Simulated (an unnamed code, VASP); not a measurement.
## WS2: VASP beside the unnamed code

File INCAR:

```
PREC     = Accurate       # precision mode
ENCUT    = 520            # plane-wave cutoff, eV
EDIFF    = 1E-6           # SCF threshold, eV
ISMEAR   = 0              # smearing method
SIGMA    = 0.05           # smearing width, eV
LREAL    = F              # projectors in reciprocal space
LASPH    = T              # aspherical terms in the spheres
NELM     = 80             # most SCF steps
ALGO     = Normal         # electronic algorithm
ISIF     = 2              # what is computed and relaxed
LWAVE    = F              # write WAVECAR
LCHARG   = T              # write CHGCAR
GGA      = PE             # functional
IVDW     = 12             # dispersion correction
LELF     = T              # ELF
LVHAR    = T            
NBANDS   = 20             # bands
```

KPOINTS

```
regular mesh
0
Gamma
  12 12 12
```

Contents of POSCAR:

```
WS2
1.0
    1.6002289337      0.9238926057      5.8771646679
   -1.6002289337      0.9238926057      5.8771646679
    0.0000000000     -1.8477852113      5.8771646679
W S
1 2
Direct
    0.9993445368      0.9993445368      0.9993445368
    0.7527776226      0.7527776226      0.7527776226
    0.5791778407      0.5791778407      0.5791778407
```

Input for the unnamed code:

```yaml
crystal:
  lattice:
    - [1.6002289337, 0.9238926057, 5.8771646679]
    - [-1.6002289337, 0.9238926057, 5.8771646679]
    - [0.0, -1.8477852113, 5.8771646679]
  atoms:
    - { symbol: W, position: [0.9993445368, 0.9993445368, 0.9993445368] }
    - { symbol: S, position: [0.7527776226, 0.7527776226, 0.7527776226] }
    - { symbol: S, position: [0.5791778407, 0.5791778407, 0.5791778407] }
basis:
  ecutwfc: 420
kpoints:
  mp_grid: { grid: [12, 12, 12] }
hamiltonian:
  xc: pbe
  dispersion: d3bj
scf:
  occupations: { method: gaussian, width: 0.05 }
output:
  forces: true
  stress: true
  eigenvalues: true
```

Alike in both runs: task single point; functional PBE; dispersion D3(BJ); k mesh 12 × 12 × 12; occupations gaussian, width 0.05 eV; no spin polarisation.

|  | VASP | unnamed code |
| --- | --- | --- |
| version | VASP 6.6.1 | unnamed code |
| potentials or method | VASP PAW PBE potentials, release 64 (W_sv, S) | scalar-relativistic, plane waves, PAW |
| plane-wave cutoff (eV) | 520 | 420 |
| valence electrons in the cell | 26 | 26 |

The unnamed code gave:

```
gap on the k mesh at the Fermi level (eV)                     : 0.63
least direct gap on the mesh (eV)                             : 1.66
pressure (GPa)                                                : 0.5
traceless stress, the component that is largest in VASP (GPa) : 5.08
rms of the force components (eV/Å)                            : 0.239
```

Task: What did VASP give for the same quantities?

Result: gap on the k mesh at the Fermi level (eV): 0.65; least direct gap on the mesh (eV): 1.66; pressure (GPa): 0.5; traceless stress, the component that is largest in VASP (GPa): 5.09; rms of the force components (eV/Å): 0.240.

Atom by atom the forces differ by 0.000 eV/Å (rms over components).

Neither program's run includes spin-orbit coupling.

Run times:

- unnamed code: 12 s of wall time on 1 thread of an Arm Neoverse V2, started by `dft run input.yaml --threads 1 --pin off --max-ram 2560MiB --backend cpu --events-out ev --progress --plain --runs-dir out`.

Each time is that of a single run on a shared host, so it is rough. A time includes anything else that the run computed. The unnamed code was a development build. These times show the scale of the cost.
